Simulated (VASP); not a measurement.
Here is a VASP 6.6.1 calculation.

The input INCAR:

```
SYSTEM = Y
  PREC = Accurate
  ENCUT = 520
  EDIFF = 1E-6
  ISMEAR = -1
  SIGMA = 0.1
  LREAL = .FALSE.
  LASPH = .TRUE.
  NELM = 60
  ALGO = Normal
  ISIF = 2
  LWAVE = .FALSE.
  LCHARG = .TRUE.
  GGA = PS
  LELF = .TRUE.
  LVHAR = .TRUE.
  NBANDS = 18
```

KPOINTS

```
regular mesh
0
G
  16 16 8
  0 0 0
```

File POSCAR:

```
Y
1.0
    3.4912387426      0.0000000000      0.0000000000
   -1.7456193713      3.0235014418      0.0000000000
    0.0000000000      0.0000000000      5.4649820062
Y
2
Direct
    0.3333333333      0.6666666667      0.2500000000
    0.6666666667      0.3333333333      0.7500000000
```

Potentials or basis: VASP PAW PBE potentials, release 64 (Y_sv).

Command:

```console
$ cat potpaw_PBE.64/Y_sv/POTCAR > POTCAR
$ mpirun -np 1 vasp_std > vasp.out
```

(1) What does it give for the pressure?

(2) Predict the band gap on the k mesh.

## Answers

(1) 3.8 GPa.

(2) zero (bands 11 and 12 overlap by 1.81 eV).

Caveat: the cell stands under pressure; the PAW data sets were made with another functional, which shifts forces and pressure a little.

Timing: the PBEsol single point behind this (2 atoms in its input) took 58 s of wall time on one MPI rank of Intel Xeon 6975P-C (Granite Rapids). The host was shared with other jobs, which can slow a run.
